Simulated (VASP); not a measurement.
# GaSb: single point with LDA

GaSb:

```xyz
2
Lattice="0.0000 3.0590 3.0590 3.0590 0.0000 3.0590 3.0590 3.0590 0.0000" Properties=species:S:1:pos:R:3 pbc="T T T"
Ga    0.0459    0.0459    0.0000
Sb    1.5295    1.5295    1.5295
```

```
Program             : VASP 6.6.1
Task                : single point
Functional          : LDA
Potentials or basis : VASP PAW LDA potentials, release 64 (Ga_d, Sb)
Cutoff              : 500 eV
k mesh              : 4 × 4 × 4
Occupations         : fermi-dirac, width 0.1 eV
Spin                : no spin polarisation
```

The pressure is -0.8 GPa, the largest force is 0.448 eV/Å and the band gap on the k mesh is 0.16 eV, indirect (least direct gap 0.18 eV).

Forces in eV/Å, atoms in the order of the input:
```
Ga  -0.315 -0.315 -0.050
Sb   0.315  0.315  0.050
```

Stress tensor (GPa, compression positive):
```
-0.78  0.09  0.91
 0.09 -0.78  0.91
 0.91  0.91 -0.74
```

Levels at points of the mesh, in eV from the valence-band top:
```tsv
k point	band 5	band 6	band 7	band 8	band 9	band 10	band 11	band 12	band 13	band 14
(0.00, 0.00, 0.00)	-15.12	-11.53	-0.20	-0.13	0.00	0.18	2.58	2.72	2.88	5.57
(0.50, 0.00, 0.00)	-15.12	-9.90	-6.42	-1.30	-1.02	0.28	3.48	3.90	6.27	9.17
(0.00, 0.00, 0.50)	-15.12	-9.97	-6.24	-1.26	-1.09	0.16	3.51	3.76	6.22	9.25
(0.50, 0.50, 0.50)	-15.12	-9.83	-6.61	-1.23	-1.07	0.39	3.62	3.86	6.33	9.04
(0.50, 0.50, 0.00)	-15.12	-9.07	-6.88	-2.59	-2.58	0.80	1.13	8.56	8.57	9.88
(0.00, 0.50, 0.50)	-15.12	-9.08	-6.87	-2.64	-2.54	0.77	1.16	8.48	8.64	9.86
```

It took 31 s on 1 thread of Intel Xeon 8259CL, with other jobs on the host, peak memory 0.17 GiB.

Caveat: the k points lie up to 0.44 Å⁻¹ apart; spin-orbit coupling is left out, which moves the levels of the heavy elements. A k mesh can miss the band edges.
